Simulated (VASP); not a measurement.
# Ti3As4 (P-43m) in VASP: single point with PBE

Aim: the single point of Ti3As4 with PBE.

All numbers are computed with VASP 6.6.1; they aren't measurements. Logs are shortened: lines on timing, memory, paths and dates and some standing lists are left out, and cuts for length are marked.

## Step 1: The cell of the first run

Symmetry: P-43m, No. 215, cubic system. Conventional cell: a = 5.598 Å, b = 5.598 Å, c = 5.598 Å, α = 90.00°, β = 90.00°, γ = 90.00°. Ti (site symmetry -42m) has 4 As at 2.48 Å within 3.3 Å. As (site symmetry 3m) has 3 Ti at 2.48 Å within 3.3 Å.

## Step 2: Single point, PBE

Input file INCAR:

```
SYSTEM = Ti3As4
PREC = Accurate
ENCUT = 500
EDIFF = 1E-6
ISMEAR = 0
SIGMA = 0.02
LREAL = .False.
LASPH = .True.
NELM = 120
ALGO = Normal
ISIF = 2
LWAVE = .False.
LCHARG = .False.
GGA = PE
NBANDS = 37
GGA_COMPAT = .False.
```

Input file KPOINTS:

```
Automatic mesh
0
Gamma
  6 6 6
  0 0 0
```

Input file POSCAR:

```
Ti3As4
1.0
    5.5979478858      0.0000000000      0.0000000000
    0.0000000000      5.5979478858      0.0000000000
    0.0000000000      0.0000000000      5.5979478858
Ti As
3 4
Direct
    0.0000000000      0.0000000000      0.5000000000
    0.5000000000      0.0000000000      0.0000000000
    0.0000000000      0.5000000000      0.0000000000
    0.7340823220      0.7340823220      0.7340823220
    0.2659176780      0.2659176780      0.7340823220
    0.2659176780      0.7340823220      0.2659176780
    0.7340823220      0.2659176780      0.2659176780
```

Potentials or basis: VASP PAW PBE potentials, release 64 (Ti_sv, As).

Launch:

```sh
cat potpaw_PBE.64/Ti_sv/POTCAR potpaw_PBE.64/As/POTCAR > POTCAR
mpirun -np 1 vasp_std > vasp.out
```

OUTCAR:

```text
SYSTEM = Ti3As4
   PREC = Accurate
   ENCUT = 500
   EDIFF = 1E-6
   ISMEAR = 0
   LREAL = .False.
   LASPH = .True.
   NELM = 120
   ISIF = 2
   GGA = PE

 ion  position               nearest neighbor table
   1  0.000  0.000  0.500-   4 2.48   5 2.48   6 2.48   7 2.48
   2  0.500  0.000  0.000-   4 2.48   5 2.48   6 2.48   7 2.48
   3  0.000  0.500  0.000-   4 2.48   5 2.48   6 2.48   7 2.48
   4  0.734  0.734  0.734-   1 2.48   2 2.48   3 2.48
   5  0.266  0.266  0.734-   1 2.48   2 2.48   3 2.48
   6  0.266  0.734  0.266-   1 2.48   2 2.48   3 2.48
   7  0.734  0.266  0.266-   1 2.48   2 2.48   3 2.48

  LATTYP: Found a simple cubic cell.
 ALAT       =     5.5979478858

  Lattice vectors:

 A1 = (   5.5979478858,   0.0000000000,   0.0000000000)
 A2 = (   0.0000000000,   5.5979478858,   0.0000000000)
 A3 = (   0.0000000000,   0.0000000000,   5.5979478858)

Analysis of symmetry for initial positions (statically):
=====================================================================
 Subroutine PRICEL returns:
 Original cell was already a primitive cell.

 Routine SETGRP: Setting up the symmetry group for a
 simple cubic supercell.

 Subroutine GETGRP returns: Found 24 space group operations
 (whereof 24 operations were pure point group operations)
 out of a pool of 48 trial point group operations.

The static configuration has the point symmetry T_d .

Analysis of symmetry for dynamics (positions and initial velocities):
=====================================================================
 Subroutine PRICEL returns:
 Original cell was already a primitive cell.

 Routine SETGRP: Setting up the symmetry group for a
 simple cubic supercell.

 Subroutine GETGRP returns: Found 24 space group operations
 (whereof 24 operations were pure point group operations)
 out of a pool of 48 trial point group operations.

The dynamic configuration has the point symmetry T_d .

 Subroutine INISYM returns: Found 24 space group operations
 (whereof 24 operations are pure point group operations),
 and found     1 'primitive' translations

----------------------------------------------------------------------------------------

                                     Primitive cell

  volume of cell :     175.4230

  direct lattice vectors                    reciprocal lattice vectors
     5.597947886  0.000000000  0.000000000     0.178636890  0.000000000  0.000000000
     0.000000000  5.597947886  0.000000000     0.000000000  0.178636890  0.000000000
     0.000000000  0.000000000  5.597947886     0.000000000  0.000000000  0.178636890

  length of vectors
     5.597947886  5.597947886  5.597947886     0.178636890  0.178636890  0.178636890

  position of ions in fractional coordinates (direct lattice)
     0.000000000  0.000000000  0.500000000
     0.500000000  0.000000000  0.000000000
     0.000000000  0.500000000  0.000000000
     0.734082322  0.734082322  0.734082322
     0.265917678  0.265917678  0.734082322
     0.265917678  0.734082322  0.265917678
     0.734082322  0.265917678  0.265917678

  ion indices of the primitive-cell ions
   primitive index   ion index
                 1           1
                 2           2
                 3           3
                 4           4
                 5           5
                 6           6
                 7           7

----------------------------------------------------------------------------------------

 KPOINTS: Automatic mesh

Automatic generation of k-mesh.
 Grid dimensions read from file:
 generate k-points for:    6    6    6

 Generating k-lattice:

  Cartesian coordinates                     Fractional coordinates (reciprocal lattice)
     0.029772815  0.000000000  0.000000000     0.166666667  0.000000000  0.000000000
     0.000000000  0.029772815  0.000000000     0.000000000  0.166666667  0.000000000
     0.000000000  0.000000000  0.029772815     0.000000000  0.000000000  0.166666667

  Length of vectors
     0.029772815  0.029772815  0.029772815

  Shift w.r.t. Gamma in fractional coordinates (k-lattice)
     0.000000000  0.000000000  0.000000000

 Subroutine IBZKPT returns following result:
 ===========================================

 Found     20 irreducible k-points:

 Following reciprocal coordinates:
            Coordinates               Weight
  0.000000  0.000000  0.000000      1.000000
  0.166667  0.000000  0.000000      6.000000
  0.333333  0.000000  0.000000      6.000000
  0.500000  0.000000  0.000000      3.000000
  0.166667  0.166667  0.000000     12.000000
  0.333333  0.166667  0.000000     24.000000
[... 12 lines left out ...]
  0.500000  0.500000  0.333333      6.000000
  0.500000  0.500000  0.500000      1.000000
   k-points           NKPTS =     20   k-points in BZ     NKDIM =     20   number of bands    NBANDS=     37
   number of dos      NEDOS =    301   number of ions     NIONS =      7
   total plane-waves  NPLWV =  74088
   dimension x,y,z NGX =    42 NGY =   42 NGZ =   42
   dimension x,y,z NGXF=    84 NGYF=   84 NGZF=   84
   ions per type =               3   4
   NGX,Y,Z   is equivalent  to a cutoff of  12.47, 12.47, 12.47 a.u.
   NGXF,Y,Z  is equivalent  to a cutoff of  24.95, 24.95, 24.95 a.u.
 SYSTEM =  Ti3As4
   PREC   = accura    normal or accurate (medium, high low for compatibility)
   ISTART =      0    job   : 0-new  1-cont  2-samecut
   ICHARG =      2    charge: 1-file 2-atom 10-const
   ISPIN  =      1    spin polarized calculation?
   LNONCOLLINEAR =      F non collinear calculations
   LSORBIT =      F    spin-orbit coupling
   LASPH  =      T    aspherical Exc in radial PAW
   ENCUT  =  500.0 eV  36.75 Ry    6.06 a.u.  10.21 10.21 10.21*2*pi/ulx,y,z
   NELM   =    120;   NELMIN=  2; NELMDL= -5     # of ELM steps
   EDIFF  = 0.1E-05   stopping-criterion for ELM
   LREAL  =      F    real-space projection
   EDIFFG = 0.1E-04   stopping-criterion for IOM
   NSW    =      0    number of steps for IOM
   IBRION =     -1    ionic relax: 0-MD 1-quasi-New 2-CG
   NFREE  =      0    steps in history (QN), initial steepest desc. (CG)
   ISIF   =      2    stress and relaxation
   ISYM   =      2    0-nonsym 1-usesym 2-fastsym
   POTIM  = 0.5000    time-step for ionic-motion
   TEBEG  =    0.0;   TEEND  =   0.0 temperature during run
   PSTRESS=    0.0 pullay stress
   NELECT =      56.0000    total number of electrons
   NUPDOWN=      -1.0000    fix difference up-down
   EMIN   =  10.00;   EMAX   =-10.00  energy-range for DOS
   EFERMI =   0.00;   METHOD = LEGACY
   ISMEAR =     0;   SIGMA  =   0.02  broadening in eV -4-tet -1-fermi 0-gaus
   EFERMI_NEDOS =   21; number of points for ismear=-14 and -15
   IALGO  =     38    algorithm
   IMIX   =      4    mixing-type and parameters
     AMIX     =   0.40;   BMIX     =  1.00
     AMIX_MAG =   1.60;   BMIX_MAG =  1.00
  volume/ion in A,a.u.               =      25.06       169.12
  Fermi-wavevector in a.u.,A,eV,Ry     =   1.118859  2.114337 17.032389  1.251845
  Thomas-Fermi vector in A             =   2.255493
   LORBIT       =      0    0 simple, 1 ext, 2 COOP (PROOUT), +10 PAW based schemes
   GGA     = PE    functional components
   LHFCALC =     F    Hartree Fock is set to
   AEXX    =    0.0000 exact exchange contribution
   IVDW    =     0    specifies the selected vdW correction
   LEPSILON=     F    determine dielectric tensor
   LRPA    =     F    only Hartree local field effects (RPA)
 non-spin polarized calculation
 Gauss-broadening in eV      SIGMA  =   0.02
  energy-cutoff  :      500.00
  volume of cell :      175.42
 maximum number of plane-waves:      4492
 NGX is ok and might be reduce to    42

 number of electron      55.9999991 magnetization

 Free energy of the ion-electron system (eV)
  ---------------------------------------------------
  ext. energy  EPLUGINS =         0.00000000
  ---------------------------------------------------
  free energy    TOTEN  =       -43.43384491 eV

  energy without entropy =      -43.43384491  energy(sigma->0) =      -43.43384491

 E-fermi :   3.3352     XC(G=0):  -9.2817

 val. band max:        3.0931422868   @ k =   0.1667   0.1667   0.0000
 cond. band min:       3.7641167570   @ k =   0.3333   0.0000   0.0000
 fundamental gap:      0.6709744701
 Fermi energy:         3.3352256712

 k-point     1 :       0.0000    0.0000    0.0000
  band No.  band energies     occupation
      1     -53.7137      2.00000
      2     -53.7111      2.00000
      3     -53.7111      2.00000
      4     -30.0141      2.00000
      5     -30.0141      2.00000
      6     -30.0141      2.00000
[... 29 lines left out ...]
     36       5.1449      0.00000
     37       5.1583      0.00000

 k-point     2 :       0.1667    0.0000    0.0000
  band No.  band energies     occupation
      1     -53.7135      2.00000
      2     -53.7113      2.00000
      3     -53.7111      2.00000
      4     -30.0139      2.00000
      5     -30.0139      2.00000
      6     -30.0138      2.00000
[... 29 lines left out ...]
     36       5.0758      0.00000
     37       5.4948      0.00000

 k-point     3 :       0.3333    0.0000    0.0000
  band No.  band energies     occupation
      1     -53.7132      2.00000
      2     -53.7117      2.00000
      3     -53.7111      2.00000
      4     -30.0136      2.00000
      5     -30.0136      2.00000
      6     -30.0132      2.00000
[... 29 lines left out ...]
     36       5.4912      0.00000
     37       5.5831      0.00000
[... 601 lines left out ...]
 k-point    19 :       0.5000    0.5000    0.3333
  band No.  band energies     occupation
      1     -53.7120      2.00000
      2     -53.7120      2.00000
      3     -53.7120      2.00000
      4     -30.0209      2.00000
      5     -30.0195      2.00000
      6     -30.0195      2.00000
[... 29 lines left out ...]
     36       6.1484      0.00000
     37       6.2075      0.00000

 k-point    20 :       0.5000    0.5000    0.5000
  band No.  band energies     occupation
      1     -53.7120      2.00000
      2     -53.7120      2.00000
      3     -53.7120      2.00000
      4     -30.0208      2.00000
      5     -30.0208      2.00000
      6     -30.0208      2.00000
[... 29 lines left out ...]
     36       6.4486      0.00000
     37       6.4486      0.00000

------------------------ aborting loop because EDIFF is reached ----------------------------------------

  FORCE on cell =-STRESS in cart. coord.  units (eV):
  Direction    XX          YY          ZZ          XY          YZ          ZX
  --------------------------------------------------------------------------------------
  -------------------------------------------------------------------------------------
  Total        0.0697758      0.0697758      0.0697758      0.0000000      0.0000000      0.0000000
  in kB        0.6372776      0.6372776      0.6372776      0.0000000      0.0000000      0.0000000
  external PRESSURE =       0.6372776 kB  Pullay stress =       0.0000000 kB

 VOLUME and BASIS-vectors are now :
 -----------------------------------------------------------------------------
  energy-cutoff  :      500.00
  volume of cell :      175.42
      direct lattice vectors                 reciprocal lattice vectors
     5.597947886  0.000000000  0.000000000     0.178636890  0.000000000  0.000000000
     0.000000000  5.597947886  0.000000000     0.000000000  0.178636890  0.000000000
     0.000000000  0.000000000  5.597947886     0.000000000  0.000000000  0.178636890

 POSITION                                       TOTAL-FORCE (eV/Angst)
 -----------------------------------------------------------------------------------
      0.00000      0.00000      2.79897         0.000000     -0.000000      0.000000
      2.79897      0.00000      0.00000         0.000000     -0.000000      0.000000
      0.00000      2.79897      0.00000         0.000000     -0.000000      0.000000
      4.10935      4.10935      4.10935        -0.008880     -0.008880     -0.008880
      1.48859      1.48859      4.10935         0.008880      0.008880     -0.008880
      1.48859      4.10935      1.48859         0.008880     -0.008880      0.008880
      4.10935      1.48859      1.48859        -0.008880      0.008880      0.008880
 -----------------------------------------------------------------------------------
    total drift:                               -0.000000     -0.000000     -0.000000

  FREE ENERGIE OF THE ION-ELECTRON SYSTEM (eV)
  ---------------------------------------------------
  free  energy   TOTEN  =       -43.4338449062 eV

  energy  without entropy=      -43.4338449062  energy(sigma->0) =      -43.43384491
```

It took 2.5 min on 1 thread of Intel Xeon 8481C, shared host; peak memory 0.32 GiB.

Results:

| Item | Value |
| --- | --- |
| Free energy | -43.4338 eV |
| Pressure | 0.1 GPa |
| Largest force | 0.015 eV/Å |
| Band gap on the k mesh | 0.67 eV (least direct gap 0.75 eV) |

Forces in eV/Å, atoms in the order of the input:
```
Ti   0.000  0.000  0.000
Ti   0.000  0.000  0.000
Ti   0.000  0.000  0.000
As  -0.009 -0.009 -0.009
As   0.009  0.009 -0.009
As   0.009 -0.009  0.009
As  -0.009  0.009  0.009
```
